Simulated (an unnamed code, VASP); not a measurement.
## Two plane-wave programs on TiSe2

```
CELL_PARAMETERS angstrom
3.54429 0.00000 0.00000
-1.77214 3.06944 0.00000
0.00000 0.00000 41.90504
ATOMIC_POSITIONS crystal
Se 0.66667 0.33333 0.33796
Se 0.33333 0.66667 0.41171
Se 0.66667 0.33333 0.49761
Se 0.33333 0.66667 0.57135
Ti 0.00000 0.00000 0.37489
Ti 0.00000 0.00000 0.53443
```

Alike in both runs: functional PBE; k mesh 12 × 12 × 1; occupations gaussian, width 0.05 eV; no spin polarisation.

The unnamed code relaxed the structure, and its values are those at the end. VASP's run is a single point on that final structure, the one shown.

```csv
,VASP,unnamed code
version,VASP 6.6.1,unnamed code
potentials or method,"VASP PAW PBE potentials, release 64 (Se, Ti_sv)","plane-wave PAW, scalar-relativistic"
plane-wave cutoff (eV),400,420
valence electrons in the cell,48,88
```

VASP gave:

- rms of the force components (eV/Å): 0.011

Task: Estimate the unnamed code's values.

Result: rms of the force components (eV/Å): 0.000.

VASP's potentials hold 48 valence electrons a cell and the unnamed code's 88, so a difference there can come from the potentials and not from the codes. The unnamed code's warnings: slab cell height set.

Time and hardware:

|  | unnamed code | VASP |
| --- | --- | --- |
| wall time | 59 s | not given |
| run on | 8 threads | 1 core |
| processor | Intel Xeon at 2.7 GHz | Intel Xeon 8259CL |
| launch command | `dft run input.yaml --threads 8 --pin off --max-ram 18432MiB --backend cpu --events-out ev --progress --plain --runs-dir out` | `mpirun -np 1 vasp_std > vasp.out` |

Each run was timed once on a shared host, so it is rough. The unnamed code's time covers its whole relaxation, of 9 steps. The unnamed code was a development build.
